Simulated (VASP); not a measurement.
Crystal: HoZnO2.

```
Ho Zn O
1.0
     3.41634    0.00000    0.00000
     0.00000    3.41634    0.00000
     0.00000    0.00000    4.68009
Ho Zn O
1 1 2
Direct
  0.50000 0.50000 0.50000
  0.00000 0.00000 0.00000
  0.00000 0.00000 0.50000
  0.50000 0.50000 0.00000
```

The cell was generated, and may not be a known phase.

```yaml
Program: VASP 6.6.1
Task: relaxation of cell and atoms
Functional: PBE
Potentials_or_basis: VASP PAW PBE potentials, release 64 (Ho, Zn, O)
Cutoff: 800 eV
k_mesh: 6 × 6 × 4
Occupations: gaussian, width 0.1 eV
Spin: no spin polarisation
```

At the start: pressure -4.3 GPa; volume 13.66 Å³/atom.

Question: How do energy, volume and symmetry change on relaxing?

Answer: Over 5 steps the energy falls by 9.7 meV/atom and the volume is 13.08 Å³/atom (-4.2 %); space group P4/mmm (No. 123, to 0.1 Å) before and after.

The path:
```csv
step,energy change (eV),largest force (eV/Å),pressure (GPa),volume (Å³)
1,0.0000,0.0000,-4.31,54.62
2,-0.0305,0.0000,1.61,51.77
3,-0.0330,0.0000,0.25,52.36
4,-0.0369,0.0000,0.18,52.34
5,-0.0389,0.0000,0.18,52.31
```

Final structure:
```
CELL_PARAMETERS angstrom
3.33634 0.00000 0.00000
0.00000 3.33634 0.00000
0.00000 0.00000 4.69926
ATOMIC_POSITIONS crystal
Ho 0.50000 0.50000 0.50000
Zn 0.00000 0.00000 0.00000
O 0.00000 0.00000 0.50000
O 0.50000 0.50000 0.00000
```

Caveat: an odd number of electrons without spin polarisation forces a metal; a magnetic or distorted state may lie lower; the run has no spin polarisation; semilocal functionals describe open f shells poorly, which spoils levels, moments and volumes.

Cost: the PBE cell relaxation behind this (4 atoms in its input) took 17 min (wall time) on 4 MPI ranks of Intel Xeon Platinum 8259CL (Skylake/Cascade Lake). The command was `mpirun -np 4 vasp_std > vasp.out`. The host was shared with other jobs.
